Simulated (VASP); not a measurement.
# FeCo3 (P-6m2) in VASP: single point with PBE

Aim: the single point of FeCo3 with PBE.

Program: VASP 6.6.1. These are calculated values, not measurements. Logs are shortened: lines on timing, memory, paths and dates and some standing lists are left out, and cuts for length are marked.

## 1. The cell of the first run

Symmetry: P-6m2, No. 187, hexagonal system. Conventional cell: a = 2.493 Å, b = 2.493 Å, c = 8.236 Å, α = 90.00°, β = 90.00°, γ = 120.00°. Fe (site symmetry -6m2) has 6 Fe at 2.49 Å and 6 Co at 2.55 Å within 3.3 Å. Co (site symmetry -6m2) has 12 Co at 2.48 to 2.49 Å within 3.3 Å. Within 3.3 Å of Co (site symmetry 3m) lie 9 Co at 2.48 to 2.49 Å and 3 Fe at 2.55 Å.

## 2. Single point, PBE, collinear spin, ferromagnetic start

The input, INCAR:

```
  PREC = Accurate
  ENCUT = 690
  EDIFF = 1E-6
  ISMEAR = 0
  SIGMA = 0.1
  LREAL = F
  LASPH = T
  NELM = 200
  ALGO = Normal
  ISIF = 2
  LWAVE = F
  LCHARG = F
  ISPIN = 2
  MAGMOM = 4 3 3 3
  LORBIT = 11
  LMAXMIX = 4
  GGA = PE
  NBANDS = 46
  GGA_COMPAT = F
```

The input, KPOINTS:

```
Automatic mesh
0
Gamma
  12 12 2
```

The input, POSCAR:

```
FeCo3
1.0
    2.4930047810      0.0000000029      0.0000000000
   -1.2465023930      2.1590054706      0.0000000000
    0.0000000000      0.0000000000      8.2361913996
Fe Co
1 3
Direct
    0.3333333333      0.6666666667      0.0000000000
    0.3333333333      0.6666666667      0.5000000000
    0.6666666667      0.3333333333      0.2554893908
    0.6666666667      0.3333333333      0.7445106092
```

Potentials or basis: VASP PAW PBE potentials, release 64 (Fe_sv, Co_sv).

Launch:

```
cat potpaw_PBE.64/Fe_sv/POTCAR potpaw_PBE.64/Co_sv/POTCAR > POTCAR
mpirun -np 1 vasp_std > vasp.out
```

OUTCAR:

```text
PREC = Accurate
   ENCUT = 690
   EDIFF = 1E-6
   ISMEAR = 0
   LREAL = F
   LASPH = T
   NELM = 200
   ISIF = 2
   ISPIN = 2
   LORBIT = 11
   GGA = PE

 ion  position               nearest neighbor table
   1  0.333  0.667  0.000-
   2  0.333  0.667  0.500-   3 2.48   4 2.48   3 2.48   4 2.48   3 2.48   4 2.48
   3  0.667  0.333  0.255-   2 2.48   2 2.48   2 2.48
   4  0.667  0.333  0.745-   2 2.48   2 2.48   2 2.48

  LATTYP: Found a hexagonal cell.
 ALAT       =     2.4930047810
 C/A-ratio  =     3.3037206597

  Lattice vectors:

 A1 = (   2.4930047810,   0.0000000029,   0.0000000000)
 A2 = (  -1.2465023930,   2.1590054706,   0.0000000000)
 A3 = (   0.0000000000,   0.0000000000,   8.2361913996)

Analysis of symmetry for initial positions (statically):
=====================================================================
 Subroutine PRICEL returns:
 Original cell was already a primitive cell.

 Routine SETGRP: Setting up the symmetry group for a
 hexagonal supercell.

 Subroutine GETGRP returns: Found 12 space group operations
 (whereof 12 operations were pure point group operations)
 out of a pool of 24 trial point group operations.

The static configuration has the point symmetry D_3h.

Analysis of symmetry for dynamics (positions and initial velocities):
=====================================================================
 Subroutine PRICEL returns:
 Original cell was already a primitive cell.

 Routine SETGRP: Setting up the symmetry group for a
 hexagonal supercell.

 Subroutine GETGRP returns: Found 12 space group operations
 (whereof 12 operations were pure point group operations)
 out of a pool of 24 trial point group operations.

The dynamic configuration has the point symmetry D_3h.

Analysis of structural, dynamic, and magnetic symmetry:
=====================================================================
 Subroutine PRICEL returns:
 Original cell was already a primitive cell.

 Routine SETGRP: Setting up the symmetry group for a
 hexagonal supercell.

 Subroutine GETGRP returns: Found 12 space group operations
 (whereof 12 operations were pure point group operations)
 out of a pool of 24 trial point group operations.

The overall configuration has the point symmetry D_3h.

[... 125 lines left out ...]
  Thomas-Fermi vector in A             =   2.922716
   LORBIT       =     11    0 simple, 1 ext, 2 COOP (PROOUT), +10 PAW based schemes
   GGA     = PE    functional components
   LHFCALC =     F    Hartree Fock is set to
   AEXX    =    0.0000 exact exchange contribution
   IVDW    =     0    specifies the selected vdW correction
   LEPSILON=     F    determine dielectric tensor
   LRPA    =     F    only Hartree local field effects (RPA)
 spin polarized calculation
 Gauss-broadening in eV      SIGMA  =   0.10
  energy-cutoff  :      690.00
  volume of cell :       44.33
 maximum number of plane-waves:      1849
 NGX is ok and might be reduce to    24
   NGX = 11   NGY = 11   NGZ = 35

 number of electron      66.9999990 magnetization      10.4244234

 number of electron      66.9999989 magnetization       7.2478384

 Free energy of the ion-electron system (eV)
  ---------------------------------------------------
  ext. energy  EPLUGINS =         0.00000000
  ---------------------------------------------------
  free energy    TOTEN  =       -29.52230317 eV

  energy without entropy =      -29.49714869  energy(sigma->0) =      -29.50972593

 E-fermi :  11.8844     XC(G=0): -13.7918

 val. band max:       11.8823377289   @ k =   0.4167   0.0000   0.5000
 cond. band min:      11.8866830847   @ k =   0.1667  -0.0000   0.5000
 fundamental gap:      0.0043453558
 Fermi energy:        11.8843636505

 spin component 1

 k-point     1 :       0.0000    0.0000    0.0000
  band No.  band energies     occupation
      1     -84.1429      1.00000
      2     -84.1299      1.00000
      3     -84.0988      1.00000
      4     -76.2346      1.00000
      5     -47.4778      1.00000
      6     -47.3219      1.00000
[... 1141 lines left out ...]
     44      23.2651      0.00000
     45      26.1095      0.00000

 [... further k-points ...]

 spin component 2

 k-point     1 :       0.0000    0.0000    0.0000
  band No.  band energies     occupation
      1     -82.0645      1.00000
      2     -82.0324      1.00000
      3     -82.0178      1.00000
      4     -73.4468      1.00000
      5     -45.4703      1.00000
      6     -45.3186      1.00000
[... 1141 lines left out ...]
     44      23.7670      0.00000
     45      26.6702      0.00000

 [... further k-points ...]

 [bands above 45 left out]

------------------------ aborting loop because EDIFF is reached ----------------------------------------

  FORCE on cell =-STRESS in cart. coord.  units (eV):
  Direction    XX          YY          ZZ          XY          YZ          ZX
  --------------------------------------------------------------------------------------
  -------------------------------------------------------------------------------------
  Total       -0.3379137     -0.3379137     -0.3383449     -0.0000000      0.0000000     -0.0000000
  in kB      -12.2127396    -12.2127396    -12.2283225     -0.0000000      0.0000000     -0.0000000
  external PRESSURE =     -12.2179339 kB  Pullay stress =       0.0000000 kB

 VOLUME and BASIS-vectors are now :
 -----------------------------------------------------------------------------
  energy-cutoff  :      690.00
  volume of cell :       44.33
      direct lattice vectors                 reciprocal lattice vectors
     2.493004781  0.000000003  0.000000000     0.401122375  0.231588112  0.000000000
    -1.246502393  2.159005471  0.000000000    -0.000000001  0.463176223  0.000000000
     0.000000000  0.000000000  8.236191400     0.000000000  0.000000000  0.121415343

 POSITION                                       TOTAL-FORCE (eV/Angst)
 -----------------------------------------------------------------------------------
     -0.00000      1.43934      0.00000         0.000000     -0.000000     -0.000000
     -0.00000      1.43934      4.11810         0.000000     -0.000000     -0.000000
      1.24650      0.71967      2.10426        -0.000000      0.000000     -0.002701
      1.24650      0.71967      6.13193        -0.000000      0.000000      0.002701
 -----------------------------------------------------------------------------------
    total drift:                                0.000000     -0.000000      0.000000

  FREE ENERGIE OF THE ION-ELECTRON SYSTEM (eV)
  ---------------------------------------------------
  free  energy   TOTEN  =       -29.5223031653 eV

  energy  without entropy=      -29.4971486885  energy(sigma->0) =      -29.50972593

 total charge

# of ion       s       p       d       tot
------------------------------------------
    1        2.186   6.032   5.528  13.746
    2        2.246   6.119   6.694  15.060
    3        2.244   6.118   6.688  15.050
    4        2.244   6.118   6.688  15.050
--------------------------------------------------
tot          8.921  24.388  25.597  58.907

 magnetization (x)

# of ion       s       p       d       tot
------------------------------------------
    1       -0.000  -0.004   2.333   2.329
    2       -0.004  -0.012   1.696   1.680
    3       -0.006  -0.014   1.727   1.707
    4       -0.006  -0.014   1.727   1.707
--------------------------------------------------
tot         -0.017  -0.044   7.485   7.424
```

OSZICAR:

```text
N       E                     dE             d eps       ncg     rms          rms(c)
DAV:   1     0.180358949203E+04    0.18036E+04   -0.41670E+04  8602   0.493E+03
DAV:   2     0.269354862103E+03   -0.15342E+04   -0.14790E+04  9258   0.127E+03
DAV:   3    -0.146335079358E+02   -0.28399E+03   -0.27294E+03 10388   0.590E+02
[... 16 lines left out ...]
DAV:  20    -0.295222408924E+02   -0.30551E-04   -0.64148E-05 10352   0.141E-01    0.119E-01
DAV:  21    -0.295222625787E+02   -0.21686E-04   -0.20410E-05  9772   0.644E-02    0.967E-02
DAV:  22    -0.295222900582E+02   -0.27480E-04   -0.44936E-05  9324   0.110E-01    0.500E-02
DAV:  23    -0.295223020918E+02   -0.12034E-04   -0.45821E-05 10232   0.905E-02    0.811E-03
DAV:  24    -0.295223030943E+02   -0.10025E-05   -0.63386E-06  7954   0.266E-02    0.443E-03
DAV:  25    -0.295223031653E+02   -0.70939E-07   -0.54946E-07  4198   0.137E-02
   1 F= -.29522303E+02 E0= -.29509726E+02  d E =-.251545E-01  mag=     7.2481
```

Run time: 9.7 min. Hardware: 1 thread of Intel Xeon Platinum 8259CL at 2.50GHz (Skylake/Cascade Lake), shared host; peak memory 0.33 GiB.

Results:

- Free energy: -29.5223 eV
- Pressure: -1.2 GPa
- Net moment: 7.25 μB per cell
- Site moments: Fe +2.33; Co +1.68, +1.71 (each value once) μB
- Valence electrons inside the program's atomic spheres: Fe 13.75; Co 15.06, 15.05 (each value once)

Forces in eV/Å, atoms in the order of the input:
```
Fe   0.000  0.000  0.000
Co   0.000  0.000  0.000
Co   0.000  0.000 -0.003
Co   0.000  0.000  0.003
```

Levels at points of the mesh, in eV from the Fermi level:
Spin up:
| k point | band 33 | band 34 | band 35 | band 36 | band 37 | band 38 | band 39 | band 40 | band 41 | band 42 |
| --- | --- | --- | --- | --- | --- | --- | --- | --- | --- | --- |
| (0.00, 0.00, 0.00) | -1.78 | -1.08 | -1.08 | -0.99 | -0.99 | -0.70 | -0.70 | -0.32 | 6.08 | 14.18 |
| (0.50, 0.00, 0.00) | -0.59 | -0.53 | -0.51 | 0.01 | 1.42 | 1.58 | 1.65 | 3.43 | 7.18 | 7.42 |
| (0.00, 0.00, 0.50) | -1.56 | -1.56 | -1.41 | -1.41 | -0.83 | -0.83 | -0.71 | -0.71 | 8.85 | 9.07 |
| (0.50, 0.00, 0.50) | -0.61 | -0.59 | -0.50 | 0.01 | 0.92 | 1.06 | 2.92 | 3.06 | 7.95 | 8.13 |
Spin down:
| k point | band 27 | band 28 | band 29 | band 30 | band 31 | band 32 | band 33 | band 34 |
| --- | --- | --- | --- | --- | --- | --- | --- | --- |
| (0.00, 0.00, 0.00) | -0.82 | -0.67 | -0.67 | -0.32 | -0.03 | -0.03 | 0.12 | 0.12 |
| (0.50, 0.00, 0.00) | -0.46 | 0.07 | 0.31 | 0.55 | 0.58 | 1.29 | 1.37 | 1.41 |
| (0.00, 0.00, 0.50) | -0.88 | -0.82 | -0.66 | -0.66 | -0.12 | -0.12 | 0.37 | 0.37 |
| (0.50, 0.00, 0.50) | -0.33 | -0.27 | 0.46 | 0.46 | 0.97 | 1.26 | 1.36 | 1.41 |

Caveat: the k points lie up to 0.38 Å⁻¹ apart.
